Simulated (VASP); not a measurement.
# HfC (Fm-3m) in VASP: single point with PBE

Aim: the single point of HfC with PBE.

Program: VASP 6.6.1. These are calculated values, not measurements. Logs are shortened: lines on timing, memory, paths and dates and some standing lists are left out, and cuts for length are marked.

### Step 1. The cell of the first run

It takes space group Fm-3m (No. 225, cubic). The conventional cell has a = 4.651 Å, b = 4.651 Å, c = 4.651 Å, α = 90.00°, β = 90.00°, γ = 90.00°. Hf (site symmetry m-3m) has 6 C at 2.33 Å within 3.1 Å. C (site symmetry m-3m) has 6 Hf at 2.33 Å within 3.1 Å.

### Step 2. Single point, PBE

File POSCAR:

```
HfC
1.0
    0.0000000000      2.3256492420      2.3256492420
    2.3256492420      0.0000000000      2.3256492420
    2.3256492420      2.3256492420      0.0000000000
Hf C
1 1
Direct
    0.0000000000      0.0000000000      0.0000000000
    0.5000000000      0.5000000000      0.5000000000
```

File INCAR.step1:

```
  PREC = Accurate
  ENCUT = 520
  EDIFF = 1E-6
  ISMEAR = 0
  SIGMA = 0.1
  LREAL = F
  LASPH = T
  NELM = 120
  ALGO = Normal
  ISIF = 2
  LWAVE = F
  LCHARG = T
  LMAXMIX = 4
  GGA = PE
  NBANDS = 14
  GGA_COMPAT = F
  NEDOS = 2001
  LORBIT = 11
```

File KPOINTS.step1:

```
regular mesh
0
Gamma
  16 16 16
```

File INCAR.step2:

```
  PREC = Accurate
  ENCUT = 520
  EDIFF = 1E-6
  ISMEAR = -5
  SIGMA = 0.1
  LREAL = F
  LASPH = T
  NELM = 120
  ALGO = Normal
  ISIF = 2
  LWAVE = F
  LCHARG = F
  LMAXMIX = 4
  GGA = PE
  LORBIT = 11
  NEDOS = 1001
  ICHARG = 11
  GGA_COMPAT = F
```

File KPOINTS.step2:

```
regular mesh
0
Gamma
  24 24 24
```

Potentials or basis: VASP PAW PBE potentials, release 64 (Hf_pv, C).

Launch:

```sh
> cat potpaw_PBE.64/Hf_pv/POTCAR potpaw_PBE.64/C/POTCAR > POTCAR
> cp INCAR.step1 INCAR
> cp KPOINTS.step1 KPOINTS
> mpirun -np 1 vasp_std > vasp.out
> cp INCAR.step2 INCAR
> cp KPOINTS.step2 KPOINTS
> mpirun -np 1 vasp_std > vasp.out
```

OUTCAR:

```text
PREC = Accurate
   ENCUT = 520
   EDIFF = 1E-6
   ISMEAR = -5
   LREAL = F
   LASPH = T
   NELM = 120
   ISIF = 2
   GGA = PE
   LORBIT = 11
   ICHARG = 11

 ion  position               nearest neighbor table
   1  0.000  0.000  0.000-   2 2.33   2 2.33   2 2.33   2 2.33   2 2.33   2 2.33
   2  0.500  0.500  0.500-   1 2.33   1 2.33   1 2.33   1 2.33   1 2.33   1 2.33

  LATTYP: Found a face centered cubic cell.
 ALAT       =     4.6512984840

  Lattice vectors:

 A1 = (   0.0000000000,   2.3256492420,   2.3256492420)
 A2 = (   2.3256492420,   0.0000000000,   2.3256492420)
 A3 = (   2.3256492420,   2.3256492420,   0.0000000000)

Analysis of symmetry for initial positions (statically):
=====================================================================
 Subroutine PRICEL returns:
 Original cell was already a primitive cell.

 Routine SETGRP: Setting up the symmetry group for a
 face centered cubic supercell.

 Subroutine GETGRP returns: Found 48 space group operations
 (whereof 48 operations were pure point group operations)
 out of a pool of 48 trial point group operations.

The static configuration has the point symmetry O_h .

Analysis of symmetry for dynamics (positions and initial velocities):
=====================================================================
 Subroutine PRICEL returns:
 Original cell was already a primitive cell.

 Routine SETGRP: Setting up the symmetry group for a
 face centered cubic supercell.

 Subroutine GETGRP returns: Found 48 space group operations
 (whereof 48 operations were pure point group operations)
 out of a pool of 48 trial point group operations.

The dynamic configuration has the point symmetry O_h .

 Subroutine INISYM returns: Found 48 space group operations
 (whereof 48 operations are pure point group operations),
 and found     1 'primitive' translations

----------------------------------------------------------------------------------------

                                     Primitive cell

  volume of cell :      25.1572

  direct lattice vectors                    reciprocal lattice vectors
     0.000000000  2.325649242  2.325649242    -0.214993728  0.214993728  0.214993728
     2.325649242  0.000000000  2.325649242     0.214993728 -0.214993728  0.214993728
     2.325649242  2.325649242  0.000000000     0.214993728  0.214993728 -0.214993728

  length of vectors
     3.288964699  3.288964699  3.288964699     0.372380060  0.372380060  0.372380060

  position of ions in fractional coordinates (direct lattice)
     0.000000000  0.000000000  0.000000000
     0.500000000  0.500000000  0.500000000

  ion indices of the primitive-cell ions
   primitive index   ion index
                 1           1
                 2           2

----------------------------------------------------------------------------------------

 KPOINTS: regular mesh

Automatic generation of k-mesh.
 Grid dimensions read from file:
 generate k-points for:   24   24   24

 Generating k-lattice:

  Cartesian coordinates                     Fractional coordinates (reciprocal lattice)
    -0.008958072  0.008958072  0.008958072     0.041666667  0.000000000  0.000000000
     0.008958072 -0.008958072  0.008958072     0.000000000  0.041666667  0.000000000
     0.008958072  0.008958072 -0.008958072     0.000000000  0.000000000  0.041666667

  Length of vectors
     0.015515836  0.015515836  0.015515836

  Shift w.r.t. Gamma in fractional coordinates (k-lattice)
     0.000000000  0.000000000  0.000000000

 TETIRR: Found   1864 inequivalent tetrahedra from    82944

 Subroutine IBZKPT returns following result:
 ===========================================

 Found    413 irreducible k-points:

 Following reciprocal coordinates:
            Coordinates               Weight
  0.000000  0.000000  0.000000      1.000000
  0.041667  0.000000  0.000000      8.000000
  0.083333  0.000000  0.000000      8.000000
  0.125000  0.000000  0.000000      8.000000
  0.166667  0.000000  0.000000      8.000000
  0.208333  0.000000  0.000000      8.000000
[... 16 lines left out ...]
  0.416667  0.041667  0.000000     24.000000
  0.458333  0.041667  0.000000     24.000000
 [... further k-points ...]
   k-points           NKPTS =    413   k-points in BZ     NKDIM =    413   number of bands    NBANDS=     11
   number of dos      NEDOS =   1001   number of ions     NIONS =      2
   total plane-waves  NPLWV =  13824
   dimension x,y,z NGX =    24 NGY =   24 NGZ =   24
   dimension x,y,z NGXF=    48 NGYF=   48 NGZF=   48
   ions per type =               1   1
   NGX,Y,Z   is equivalent  to a cutoff of  12.13, 12.13, 12.13 a.u.
   NGXF,Y,Z  is equivalent  to a cutoff of  24.26, 24.26, 24.26 a.u.
 SYSTEM =  unknown system
   PREC   = accura    normal or accurate (medium, high low for compatibility)
   ISTART =      0    job   : 0-new  1-cont  2-samecut
   ICHARG =     11    charge: 1-file 2-atom 10-const
   ISPIN  =      1    spin polarized calculation?
   LNONCOLLINEAR =      F non collinear calculations
   LSORBIT =      F    spin-orbit coupling
   LASPH  =      T    aspherical Exc in radial PAW
   ENCUT  =  520.0 eV  38.22 Ry    6.18 a.u.   6.12  6.12  6.12*2*pi/ulx,y,z
   NELM   =    120;   NELMIN=  2; NELMDL=  0     # of ELM steps
   EDIFF  = 0.1E-05   stopping-criterion for ELM
   LREAL  =      F    real-space projection
   EDIFFG = 0.1E-04   stopping-criterion for IOM
   NSW    =      0    number of steps for IOM
   IBRION =     -1    ionic relax: 0-MD 1-quasi-New 2-CG
   NFREE  =      0    steps in history (QN), initial steepest desc. (CG)
   ISIF   =      2    stress and relaxation
   ISYM   =      2    0-nonsym 1-usesym 2-fastsym
   POTIM  = 0.5000    time-step for ionic-motion
   TEBEG  =    0.0;   TEEND  =   0.0 temperature during run
   PSTRESS=    0.0 pullay stress
   NELECT =      14.0000    total number of electrons
   NUPDOWN=      -1.0000    fix difference up-down
   EMIN   =  10.00;   EMAX   =-10.00  energy-range for DOS
   EFERMI =   0.00;   METHOD = LEGACY
   ISMEAR =    -5;   SIGMA  =   0.10  broadening in eV -4-tet -1-fermi 0-gaus
   EFERMI_NEDOS =   21; number of points for ismear=-14 and -15
   IALGO  =     38    algorithm
   IMIX   =      4    mixing-type and parameters
     AMIX     =   0.40;   BMIX     =  1.00
     AMIX_MAG =   1.60;   BMIX_MAG =  1.00
  volume/ion in A,a.u.               =      12.58        84.88
  Fermi-wavevector in a.u.,A,eV,Ry     =   1.346573  2.544654 24.670891  1.813259
  Thomas-Fermi vector in A             =   2.474394
   LORBIT       =     11    0 simple, 1 ext, 2 COOP (PROOUT), +10 PAW based schemes
   GGA     = PE    functional components
   LHFCALC =     F    Hartree Fock is set to
   AEXX    =    0.0000 exact exchange contribution
   IVDW    =     0    specifies the selected vdW correction
   LEPSILON=     F    determine dielectric tensor
   LRPA    =     F    only Hartree local field effects (RPA)
 non-spin polarized calculation
 Fermi weights with tetrahedron method with Bloechl corrections
  energy-cutoff  :      520.00
  volume of cell :       25.16
 maximum number of plane-waves:       700

 number of electron      14.0000000 magnetization

 Free energy of the ion-electron system (eV)
  ---------------------------------------------------
  ext. energy  EPLUGINS =         0.00000000
  ---------------------------------------------------
  free energy    TOTEN  =       -21.04590083 eV

  energy without entropy =      -21.04590083  energy(sigma->0) =      -21.04590083

 E-fermi :   5.9518     XC(G=0): -12.2811

 val. band max:        5.9803085403   @ k =   0.1250   0.0833   0.0000
 cond. band min:       5.8416041844   @ k =   0.2083   0.2083   0.0000
 fundamental gap:     -0.1387043560
 Fermi energy:         5.9518015023

 k-point     1 :       0.0000    0.0000    0.0000
  band No.  band energies     occupation
      1     -23.6297      2.00000
      2     -23.6297      2.00000
      3     -23.6297      2.00000
      4      -6.3579      2.00000
      5       6.9466      0.00000
      6       6.9466      0.00000
      7       6.9466      0.00000
      8       7.3380      0.00000
      9       7.3380      0.00000
     10       7.3380      0.00000
     11       9.3348      0.00000

 k-point     2 :       0.0417    0.0000    0.0000
  band No.  band energies     occupation
      1     -23.6420      2.00000
      2     -23.6309      2.00000
      3     -23.6309      2.00000
      4      -6.3141      2.00000
      5       6.5198     -0.20796
      6       6.6742      0.00000
      7       6.6742      0.00000
      8       7.4655      0.00000
      9       7.4655      0.00000
     10       7.6510      0.00000
     11       9.5704      0.00000

 k-point     3 :       0.0833    0.0000    0.0000
  band No.  band energies     occupation
      1     -23.6778      2.00000
      2     -23.6343      2.00000
      3     -23.6343      2.00000
      4      -6.1840      2.00000
      5       5.8625      1.66059
      6       6.1766      0.19885
      7       6.1766     -0.03900
      8       7.6568      0.00000
      9       7.6568      0.00000
     10       7.9910      0.00000
     11      10.1472      0.00000

 k-point     4 :       0.1250    0.0000    0.0000
  band No.  band energies     occupation
      1     -23.7343      2.00000
      2     -23.6398      2.00000
      3     -23.6398      2.00000
      4      -5.9724      2.00000
      5       5.1418      2.00000
      6       5.6376      2.04433
      7       5.6376      2.16499
      8       7.8945      0.00000
      9       7.8945      0.00000
     10       8.2517      0.00000
     11      10.8929      0.00000

 k-point     5 :       0.1667    0.0000    0.0000
  band No.  band energies     occupation
      1     -23.8068      2.00000
      2     -23.6470      2.00000
      3     -23.6470      2.00000
      4      -5.6868      2.00000
      5       4.3957      2.00000
      6       5.1148      2.00000
      7       5.1148      2.00000
      8       8.1964      0.00000
      9       8.1964      0.00000
     10       8.4689      0.00000
     11      11.7220      0.00000
[... 211 lines left out ...]
 k-point    21 :       0.3333    0.0417    0.0000
  band No.  band energies     occupation
      1     -24.1160      2.00000
      2     -23.6889      2.00000
      3     -23.6777      2.00000
      4      -4.1695      2.00000
      5       1.7429      2.00000
      6       3.5368      2.00000
      7       3.7322      2.00000
      8       9.1061      0.00000
      9       9.9671      0.00000
     10      10.0854      0.00000
     11      14.4741      0.00000

 k-point    22 :       0.3750    0.0417    0.0000
  band No.  band energies     occupation
      1     -24.1863      2.00000
      2     -23.6951      2.00000
      3     -23.6867      2.00000
      4      -3.7058      2.00000
      5       1.1243      2.00000
      6       3.2937      2.00000
      7       3.4515      2.00000
      8       9.5613      0.00000
      9      10.4460      0.00000
     10      10.5471      0.00000
     11      14.5930      0.00000

 k-point    23 :       0.4167    0.0417    0.0000
  band No.  band energies     occupation
      1     -24.2419      2.00000
      2     -23.6993      2.00000
      3     -23.6946      2.00000
      4      -3.2598      2.00000
      5       0.5701      2.00000
      6       3.1196      2.00000
      7       3.2352      2.00000
      8      10.0641      0.00000
      9      10.9308      0.00000
     10      10.9422      0.00000
     11      13.9948      0.00000

 k-point    24 :       0.4583    0.0417    0.0000
  band No.  band energies     occupation
      1     -24.2795      2.00000
      2     -23.7013      2.00000
      3     -23.7010      2.00000
      4      -2.8819      2.00000
      5       0.1252      2.00000
      6       3.0151      2.00000
      7       3.0857      2.00000
      8      10.5786      0.00000
      9      11.2046      0.00000
     10      11.3734      0.00000
     11      13.3069      0.00000

 [... further k-points ...]

------------------------ aborting loop because EDIFF is reached ----------------------------------------

  FORCE on cell =-STRESS in cart. coord.  units (eV):
  Direction    XX          YY          ZZ          XY          YZ          ZX
  --------------------------------------------------------------------------------------
  -------------------------------------------------------------------------------------
  Total       -0.1021319     -0.1021319     -0.1021319      0.0000000      0.0000000     -0.0000000
  in kB       -6.5044324     -6.5044324     -6.5044324      0.0000000      0.0000000     -0.0000000
  external PRESSURE =      -6.5044324 kB  Pullay stress =       0.0000000 kB

 VOLUME and BASIS-vectors are now :
 -----------------------------------------------------------------------------
  energy-cutoff  :      520.00
  volume of cell :       25.16
      direct lattice vectors                 reciprocal lattice vectors
     0.000000000  2.325649242  2.325649242    -0.214993728  0.214993728  0.214993728
     2.325649242  0.000000000  2.325649242     0.214993728 -0.214993728  0.214993728
     2.325649242  2.325649242  0.000000000     0.214993728  0.214993728 -0.214993728

 POSITION                                       TOTAL-FORCE (eV/Angst)
 -----------------------------------------------------------------------------------
      0.00000      0.00000      0.00000         0.000000     -0.000000     -0.000000
      2.32565      2.32565      2.32565        -0.000000      0.000000      0.000000
 -----------------------------------------------------------------------------------
    total drift:                                0.000000     -0.000000     -0.000000

  FREE ENERGIE OF THE ION-ELECTRON SYSTEM (eV)
  ---------------------------------------------------
  free  energy   TOTEN  =       -21.0459008349 eV

  energy  without entropy=      -21.0459008349  energy(sigma->0) =      -21.04590083

 total charge

# of ion       s       p       d       tot
------------------------------------------
    1        0.311   6.618   1.660   8.588
    2        0.873   1.514   0.000   2.387
--------------------------------------------------
tot          1.184   8.132   1.660  10.975
```

Wall time 57 s (1 thread of Intel Xeon 8481C, shared host); peak memory 0.25 GiB.

Results:

| Item | Value |
| --- | --- |
| Valence electrons inside the program's atomic spheres | Hf 8.59; C 2.39 |

Caveat: spin-orbit coupling is left out, which moves the levels of the heavy elements.
